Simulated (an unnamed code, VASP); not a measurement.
Two plane-wave programs on Na3ScTlP3

Contents of INCAR:

```
PREC = Accurate ; ENCUT = 500
EDIFF = 1E-7 ; ISMEAR = 0
SIGMA = 0.1 ; LREAL = F
LASPH = T ; NELM = 120
ALGO = Normal ; ISIF = 3
LWAVE = F ; LCHARG = F
GGA = PE ; IBRION = 2
NSW = 100 ; EDIFFG = -0.01
GGA_COMPAT = F ; NELMIN = 4
```

KPOINTS

```
Automatic mesh
0
Gamma
  6 6 4
```

File POSCAR:

```
Na3ScTlP3
1.0
    5.3464350173      0.0000000000      0.0000000000
    0.0000000000      5.3464350173      0.0000000000
    0.0000000000      0.0000000000      8.3510539074
Na Sc Tl P
3 1 1 3
Direct
    0.0000000000      0.5000000000      0.9376139275
    0.5000000000      0.0000000000      0.9376139275
    0.0000000000      0.0000000000      0.3050321866
    0.0000000000      0.0000000000      0.6787584191
    0.5000000000      0.5000000000      0.5534893778
    0.0000000000      0.5000000000      0.5694324887
    0.5000000000      0.0000000000      0.5694324887
    0.0000000000      0.0000000000     -0.0239771961
```

Input for the unnamed code:

```yaml
crystal:
  lattice:
    - [5.3464350173, 0.0, 0.0]
    - [0.0, 5.3464350173, 0.0]
    - [0.0, 0.0, 8.3510539074]
  atoms:
    - { symbol: Na, position: [0.0, 0.5, 0.9376139275] }
    - { symbol: Na, position: [0.5, 0.0, 0.9376139275] }
    - { symbol: Na, position: [0.0, 0.0, 0.3050321866] }
    - { symbol: Sc, position: [0.0, 0.0, 0.6787584191] }
    - { symbol: Tl, position: [0.5, 0.5, 0.5534893778] }
    - { symbol: P, position: [0.0, 0.5, 0.5694324887] }
    - { symbol: P, position: [0.5, 0.0, 0.5694324887] }
    - { symbol: P, position: [0.0, 0.0, -0.0239771961] }
basis:
  ecutwfc: 420
kpoints:
  mp_grid: { grid: [6, 6, 4] }
hamiltonian:
  xc: pbe
scf:
  occupations: { method: gaussian, width: 0.1 }
output:
  forces: true
  stress: true
  eigenvalues: true
relax:
  adjacent_minimum: "off"
  f_tol: 0.01
  max_steps: 80
  cell: { stress_tol: 0.05 }
```

Alike in both runs: task relaxation of cell and atoms; functional PBE; k mesh 6 × 6 × 4; occupations gaussian, width 0.1 eV; no spin polarisation.

```csv
,VASP,unnamed code
version,VASP 6.6.1,unnamed code
potentials or method,"VASP PAW PBE potentials, release 64 (Na_pv, Sc_sv, Tl_d, P)","scalar-relativistic, plane waves, PAW"
plane-wave cutoff (eV),500,420
valence electrons in the cell,60,66
```

|  | VASP | unnamed code | unnamed code less VASP |
| --- | --- | --- | --- |
| gap on the k mesh at the Fermi level, each at its own relaxed structure (eV) | none | none | - |
| relaxed volume (Å³/atom) | 29.86 | 29.84 | -0.020 |
| relaxed length of the cell vector where the two differ most in proportion (Å) | 8.354 | 8.351 | -0.0026 |

A gap of «none» marks a metal or a gap that the smearing closes. VASP's potentials hold 60 valence electrons a cell and the unnamed code's 66, so a difference there can come from the potentials and not from the codes.

Neither program's run includes spin-orbit coupling.

Time and hardware:

|  | unnamed code | VASP |
| --- | --- | --- |
| wall time | 15 s | not given |
| run on | 1 thread | 1 core |
| processor | AMD EPYC 9R45 (Zen 5) | virtual AMD Turin |
| launch command | `dft run input.yaml --threads 1 --pin off --max-ram 2560MiB --backend cpu --events-out ev --progress --plain --runs-dir out` | `mpirun -np 1 vasp_std > vasp.out` |

Each time is that of a single run on a host shared with other jobs, which can slow it. The unnamed code's time covers its whole relaxation, of 2 steps. The unnamed code was a development build.
